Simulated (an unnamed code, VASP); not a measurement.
# Two plane-wave programs on Hg

INCAR

```
SYSTEM = Hg
ALGO = Normal
EDIFF = 1E-7
EDIFFG = -0.04
ENCUT = 500
GGA = PS
GGA_COMPAT = .FALSE.
IBRION = 2
ISIF = 3
ISMEAR = 0
LASPH = .TRUE.
LCHARG = .FALSE.
LREAL = .FALSE.
LWAVE = .FALSE.
NELM = 120
NELMIN = 4
NSW = 90
PREC = Accurate
SIGMA = 0.1
```

KPOINTS

```
k-points
0
G
  6 6 4
  0 0 0
```

Contents of POSCAR:

```
Hg
1.0
    4.6224968615      0.0000000000      0.0000000000
   -2.3112484308      4.0031997110      0.0000000000
    0.0000000000      0.0000000000      5.2443774268
Hg
3
Direct
    0.2254000000      0.0000000000      0.3333333333
    0.0000000000      0.2254000000      0.6666666667
    0.7746000000      0.7746000000      0.0000000000
```

Input for the unnamed code:

```yaml
crystal:
  lattice:
    - [4.6224968615, 0.0, 0.0]
    - [-2.3112484308, 4.003199711, 0.0]
    - [0.0, 0.0, 5.2443774268]
  atoms:
    - { symbol: Hg, position: [0.2254, 0.0, 0.3333333333] }
    - { symbol: Hg, position: [0.0, 0.2254, 0.6666666667] }
    - { symbol: Hg, position: [0.7746, 0.7746, 0.0] }
basis:
  ecutwfc: 420
kpoints:
  mp_grid: { grid: [6, 6, 4] }
hamiltonian:
  xc: pbesol
scf:
  occupations: { method: gaussian, width: 0.1 }
  lower_state_search: "off"
output:
  forces: true
  stress: true
  eigenvalues: true
relax:
  adjacent_minimum: "off"
  f_tol: 0.04
  max_steps: 70
  cell: { stress_tol: 0.4 }
```

Alike in both runs: task relaxation of cell and atoms; functional PBEsol; k mesh 6 × 6 × 4; occupations gaussian, width 0.1 eV; no spin polarisation.

|  | VASP | unnamed code |
| --- | --- | --- |
| version | VASP 6.6.1 | unnamed code |
| potentials or method | VASP PAW PBE potentials, release 64 (Hg_sv_GW), cutoff 500 eV | scalar-relativistic, plane waves, PAW |
| valence electrons in the cell | 60 | 60 |

```csv
,VASP,unnamed code,unnamed code less VASP
"gap on the k mesh at the Fermi level, each at its own relaxed structure (eV)",none,none,-
relaxed volume (Å³/atom),25.40,25.49,+0.091
relaxed cell length with the largest relative difference (Å),4.978,5.074,+0.0954
```

VASP's potentials were made for PBE, not for PBEsol. A gap of «none» marks a metal or a gap that the smearing closes.

Spin-orbit coupling is off throughout. Noted on VASP's run: the volume moved by over 15 %.
